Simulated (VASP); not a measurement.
# TePt2 (P6/mmm) in VASP: single point with PBE

Aim: the single point of TePt2 with PBE.

Program: VASP 6.6.1. These are calculated values, not measurements. Logs are shortened: lines on timing, memory, paths and dates and some standing lists are left out, and cuts for length are marked.

## (1) The cell of the first run

It takes space group P6/mmm (No. 191, hexagonal). The conventional cell has a = 4.881 Å, b = 4.881 Å, c = 3.103 Å, α = 90.00°, β = 90.00°, γ = 120.00°. Within 4.1 Å of Te (site symmetry 6/mmm) lie 2 Te at 3.10 Å and 12 Pt at 3.22 Å. Pt (site symmetry -6m2) has 5 Pt at 2.82 to 3.10 Å and 6 Te at 3.22 Å within 3.7 Å.

## (2) Single point, PBE

The input, INCAR:

```
SYSTEM = TePt2
PREC     = Accurate       ! precision mode
ENCUT    = 500            ! plane-wave cutoff, eV
EDIFF    = 1E-6           ! SCF threshold, eV
ISMEAR   = 0              ! smearing method
SIGMA    = 0.1            ! smearing width, eV
LREAL    = .FALSE.        ! projectors in reciprocal space
LASPH    = .TRUE.         ! aspherical terms in the spheres
NELM     = 120            ! most SCF steps
ALGO     = Normal         ! electronic algorithm
ISIF     = 2              ! what is computed and relaxed
LWAVE    = .FALSE.        ! write WAVECAR
LCHARG   = .FALSE.        ! write CHGCAR
GGA      = PE             ! functional
NBANDS   = 20             ! bands
GGA_COMPAT= .FALSE.
```

The input, KPOINTS:

```
Automatic mesh
0
G
  6 6 6
  0 0 0
```

The input, POSCAR:

```
TePt2
1.0
    4.8809980541      0.0000000000      0.0000000000
   -2.4404990271      4.2270683108      0.0000000000
    0.0000000000      0.0000000000      3.1028043398
Te Pt
1 2
Direct
    0.0000000000      0.0000000000      0.0000000000
    0.3333333333      0.6666666667      0.5000000000
    0.6666666667      0.3333333333      0.5000000000
```

Potentials or basis: VASP PAW PBE potentials, release 64 (Te, Pt).

Started as:

```sh
> cat potpaw_PBE.64/Te/POTCAR potpaw_PBE.64/Pt/POTCAR > POTCAR
> mpirun -np 1 vasp_std > vasp.out
```

OUTCAR:

```text
SYSTEM = TePt2
   PREC = Accurate
   ENCUT = 500
   EDIFF = 1E-6
   ISMEAR = 0
   LREAL = .FALSE.
   LASPH = .TRUE.
   NELM = 120
   ISIF = 2
   GGA = PE

 ion  position               nearest neighbor table
   1  0.000  0.000  0.000-   2 3.22   3 3.22   2 3.22   3 3.22   3 3.22   3 3.22   2 3.22   2 3.22
                             3 3.22   3 3.22   2 3.22   2 3.22
   2  0.333  0.667  0.500-   3 2.82   3 2.82   3 2.82   1 3.22   1 3.22   1 3.22   1 3.22   1 3.22
                             1 3.22
   3  0.667  0.333  0.500-   2 2.82   2 2.82   2 2.82   1 3.22   1 3.22   1 3.22   1 3.22   1 3.22
                             1 3.22

  LATTYP: Found a hexagonal cell.
 ALAT       =     4.8809980541
 C/A-ratio  =     0.6356905505

  Lattice vectors:

 A1 = (   4.8809980541,   0.0000000000,   0.0000000000)
 A2 = (  -2.4404990271,   4.2270683108,   0.0000000000)
 A3 = (   0.0000000000,   0.0000000000,   3.1028043398)

Analysis of symmetry for initial positions (statically):
=====================================================================
 Subroutine PRICEL returns:
 Original cell was already a primitive cell.

 Routine SETGRP: Setting up the symmetry group for a
 hexagonal supercell.

 Subroutine GETGRP returns: Found 24 space group operations
 (whereof 24 operations were pure point group operations)
 out of a pool of 24 trial point group operations.

The static configuration has the point symmetry D_6h.

Analysis of symmetry for dynamics (positions and initial velocities):
=====================================================================
 Subroutine PRICEL returns:
 Original cell was already a primitive cell.

 Routine SETGRP: Setting up the symmetry group for a
 hexagonal supercell.

 Subroutine GETGRP returns: Found 24 space group operations
 (whereof 24 operations were pure point group operations)
 out of a pool of 24 trial point group operations.

The dynamic configuration has the point symmetry D_6h.

 Subroutine INISYM returns: Found 24 space group operations
 (whereof 24 operations are pure point group operations),
 and found     1 'primitive' translations

----------------------------------------------------------------------------------------

                                     Primitive cell

  volume of cell :      64.0180

  direct lattice vectors                    reciprocal lattice vectors
     4.880998054  0.000000000  0.000000000     0.204876132  0.118285290  0.000000000
    -2.440499027  4.227068311  0.000000000     0.000000000  0.236570580  0.000000000
     0.000000000  0.000000000  3.102804340     0.000000000  0.000000000  0.322289094

  length of vectors
     4.880998054  4.880998054  3.102804340     0.236570580  0.236570580  0.322289094

  position of ions in fractional coordinates (direct lattice)
     0.000000000  0.000000000  0.000000000
     0.333333333  0.666666667  0.500000000
     0.666666667  0.333333333  0.500000000

  ion indices of the primitive-cell ions
   primitive index   ion index
                 1           1
                 2           2
                 3           3

----------------------------------------------------------------------------------------

 KPOINTS: Automatic mesh

Automatic generation of k-mesh.
 Grid dimensions read from file:
 generate k-points for:    6    6    6

 Generating k-lattice:

  Cartesian coordinates                     Fractional coordinates (reciprocal lattice)
     0.034146022  0.019714215  0.000000000     0.166666667  0.000000000  0.000000000
     0.000000000  0.039428430  0.000000000     0.000000000  0.166666667  0.000000000
     0.000000000  0.000000000  0.053714849     0.000000000  0.000000000  0.166666667

  Length of vectors
     0.039428430  0.039428430  0.053714849

  Shift w.r.t. Gamma in fractional coordinates (k-lattice)
     0.000000000  0.000000000  0.000000000

 Subroutine IBZKPT returns following result:
 ===========================================

 Found     28 irreducible k-points:

 Following reciprocal coordinates:
            Coordinates               Weight
  0.000000  0.000000  0.000000      1.000000
  0.166667  0.000000  0.000000      6.000000
  0.333333  0.000000  0.000000      6.000000
  0.500000  0.000000  0.000000      3.000000
  0.166667  0.166667  0.000000      6.000000
  0.333333  0.166667  0.000000     12.000000
[... 16 lines left out ...]
  0.166667  0.000000  0.500000      6.000000
  0.333333  0.000000  0.500000      6.000000
 [... further k-points ...]
   k-points           NKPTS =     28   k-points in BZ     NKDIM =     28   number of bands    NBANDS=     20
   number of dos      NEDOS =    301   number of ions     NIONS =      3
   total plane-waves  NPLWV =  31104
   dimension x,y,z NGX =    36 NGY =   36 NGZ =   24
   dimension x,y,z NGXF=    72 NGYF=   72 NGZF=   48
   ions per type =               1   2
   NGX,Y,Z   is equivalent  to a cutoff of  12.26, 12.26, 12.86 a.u.
   NGXF,Y,Z  is equivalent  to a cutoff of  24.52, 24.52, 25.72 a.u.
 SYSTEM =  TePt2
   PREC   = accura    normal or accurate (medium, high low for compatibility)
   ISTART =      0    job   : 0-new  1-cont  2-samecut
   ICHARG =      2    charge: 1-file 2-atom 10-const
   ISPIN  =      1    spin polarized calculation?
   LNONCOLLINEAR =      F non collinear calculations
   LSORBIT =      F    spin-orbit coupling
   LASPH  =      T    aspherical Exc in radial PAW
   ENCUT  =  500.0 eV  36.75 Ry    6.06 a.u.   8.90  8.90  5.66*2*pi/ulx,y,z
   NELM   =    120;   NELMIN=  2; NELMDL= -5     # of ELM steps
   EDIFF  = 0.1E-05   stopping-criterion for ELM
   LREAL  =      F    real-space projection
   EDIFFG = 0.1E-04   stopping-criterion for IOM
   NSW    =      0    number of steps for IOM
   IBRION =     -1    ionic relax: 0-MD 1-quasi-New 2-CG
   NFREE  =      0    steps in history (QN), initial steepest desc. (CG)
   ISIF   =      2    stress and relaxation
   ISYM   =      2    0-nonsym 1-usesym 2-fastsym
   POTIM  = 0.5000    time-step for ionic-motion
   TEBEG  =    0.0;   TEEND  =   0.0 temperature during run
   PSTRESS=    0.0 pullay stress
   NELECT =      26.0000    total number of electrons
   NUPDOWN=      -1.0000    fix difference up-down
   EMIN   =  10.00;   EMAX   =-10.00  energy-range for DOS
   EFERMI =   0.00;   METHOD = LEGACY
   ISMEAR =     0;   SIGMA  =   0.10  broadening in eV -4-tet -1-fermi 0-gaus
   EFERMI_NEDOS =   21; number of points for ismear=-14 and -15
   IALGO  =     38    algorithm
   IMIX   =      4    mixing-type and parameters
     AMIX     =   0.40;   BMIX     =  1.00
     AMIX_MAG =   1.60;   BMIX_MAG =  1.00
  volume/ion in A,a.u.               =      21.34       144.00
  Fermi-wavevector in a.u.,A,eV,Ry     =   1.212361  2.291030 19.998094  1.469818
  Thomas-Fermi vector in A             =   2.347847
   LORBIT       =      0    0 simple, 1 ext, 2 COOP (PROOUT), +10 PAW based schemes
   GGA     = PE    functional components
   LHFCALC =     F    Hartree Fock is set to
   AEXX    =    0.0000 exact exchange contribution
   IVDW    =     0    specifies the selected vdW correction
   LEPSILON=     F    determine dielectric tensor
   LRPA    =     F    only Hartree local field effects (RPA)
 non-spin polarized calculation
 Gauss-broadening in eV      SIGMA  =   0.10
  energy-cutoff  :      500.00
  volume of cell :       64.02
 maximum number of plane-waves:      1639
 NGX is ok and might be reduce to    36

 number of electron      25.9999995 magnetization

 Free energy of the ion-electron system (eV)
  ---------------------------------------------------
  ext. energy  EPLUGINS =         0.00000000
  ---------------------------------------------------
  free energy    TOTEN  =       -14.06255285 eV

  energy without entropy =      -14.04178491  energy(sigma->0) =      -14.05216888

 E-fermi :   8.0969     XC(G=0): -11.4554

 val. band max:        8.0914299550   @ k =   0.3333   0.1667   0.5000
 cond. band min:       8.1118018370   @ k =   0.3333   0.3333   0.5000
 fundamental gap:      0.0203718820
 Fermi energy:         8.0968611110

 k-point     1 :       0.0000    0.0000    0.0000
  band No.  band energies     occupation
      1      -4.9858      2.00000
      2       3.2909      2.00000
      3       3.2909      2.00000
      4       4.2148      2.00000
      5       4.9991      2.00000
      6       5.2137      2.00000
[... 12 lines left out ...]
     19      16.5305      0.00000
     20      21.2549      0.00000

 k-point     2 :       0.1667    0.0000    0.0000
  band No.  band energies     occupation
      1      -4.8852      2.00000
      2       2.3761      2.00000
      3       3.3920      2.00000
      4       4.4687      2.00000
      5       5.0010      2.00000
      6       5.3657      2.00000
[... 12 lines left out ...]
     19      16.4274      0.00000
     20      20.0834      0.00000

 k-point     3 :       0.3333    0.0000    0.0000
  band No.  band energies     occupation
      1      -4.6720      2.00000
      2       1.5710      2.00000
      3       3.6176      2.00000
      4       4.3444      2.00000
      5       4.6736      2.00000
      6       5.1826      2.00000
[... 12 lines left out ...]
     19      16.9146      0.00000
     20      18.5446      0.00000

 k-point     4 :       0.5000    0.0000    0.0000
  band No.  band energies     occupation
      1      -4.5588      2.00000
      2       1.3163      2.00000
      3       3.7446      2.00000
      4       3.9463      2.00000
      5       4.8472      2.00000
      6       5.0099      2.00000
[... 429 lines left out ...]
 k-point    23 :       0.1667    0.0000    0.5000
  band No.  band energies     occupation
      1      -2.4034      2.00000
      2       1.2044      2.00000
      3       4.1280      2.00000
      4       4.2533      2.00000
      5       4.8386      2.00000
      6       5.3231      2.00000
[... 12 lines left out ...]
     19      13.8080      0.00000
     20      16.0642      0.00000

 k-point    24 :       0.3333    0.0000    0.5000
  band No.  band energies     occupation
      1      -2.3898      2.00000
      2       1.7313      2.00000
      3       3.6703      2.00000
      4       4.1577      2.00000
      5       4.2612      2.00000
      6       5.0870      2.00000
[... 12 lines left out ...]
     19      13.9243      0.00000
     20      17.2927      0.00000

 [... further k-points ...]

------------------------ aborting loop because EDIFF is reached ----------------------------------------

  FORCE on cell =-STRESS in cart. coord.  units (eV):
  Direction    XX          YY          ZZ          XY          YZ          ZX
  --------------------------------------------------------------------------------------
  -------------------------------------------------------------------------------------
  Total       -5.5555177     -5.5555177     -4.9439741      0.0000000     -0.0000000      0.0000000
  in kB     -139.0377808   -139.0377808   -123.7326971      0.0000000     -0.0000000      0.0000000
  external PRESSURE =    -133.9360863 kB  Pullay stress =       0.0000000 kB

 VOLUME and BASIS-vectors are now :
 -----------------------------------------------------------------------------
  energy-cutoff  :      500.00
  volume of cell :       64.02
      direct lattice vectors                 reciprocal lattice vectors
     4.880998054  0.000000000  0.000000000     0.204876132  0.118285290  0.000000000
    -2.440499027  4.227068311  0.000000000     0.000000000  0.236570580  0.000000000
     0.000000000  0.000000000  3.102804340     0.000000000  0.000000000  0.322289094

 POSITION                                       TOTAL-FORCE (eV/Angst)
 -----------------------------------------------------------------------------------
      0.00000      0.00000      0.00000        -0.000000      0.000000      0.000000
     -0.00000      2.81805      1.55140         0.000000      0.000000     -0.000000
      2.44050      1.40902      1.55140        -0.000000      0.000000      0.000000
 -----------------------------------------------------------------------------------
    total drift:                                0.000000      0.000000     -0.000000

  FREE ENERGIE OF THE ION-ELECTRON SYSTEM (eV)
  ---------------------------------------------------
  free  energy   TOTEN  =       -14.0625528471 eV

  energy  without entropy=      -14.0417849146  energy(sigma->0) =      -14.05216888
```

It took 31 s on 1 thread of Intel Xeon 8481C, shared host; peak memory 0.19 GiB.

What came out:

```yaml
Free_energy: -14.0626 eV
Pressure: -13.4 GPa
Band_gap_on_the_k_mesh: zero (bands 13 and 14 overlap by 1.64 eV)
```

Stress tensor (GPa, compression positive):
```
-13.90   0.00   0.00
  0.00 -13.90   0.00
  0.00   0.00 -12.37
```

Levels at points of the mesh, in eV from the Fermi level:
```
           k point  band 10  band 11  band 12  band 13  band 14  band 15  band 16  band 17
(0.00, 0.00, 0.00)    -1.70    -0.68    -0.68     1.05     1.05     2.31     2.87     2.87
(0.50, 0.00, 0.00)    -1.01    -0.91    -0.78    -0.50     0.43     3.25     4.00     7.33
(0.00, 0.00, 0.50)    -2.26    -1.25     0.34     1.23     1.23     2.08     2.20     6.46
(0.50, 0.00, 0.50)    -0.75    -0.57    -0.12     0.20     1.17     1.48     2.83     3.53
```

Caveat: the cell stands under tension; spin-orbit coupling is left out, which moves the levels of the heavy elements.

The gap in the log of VASP goes by the Fermi energy; the results here count the filled bands.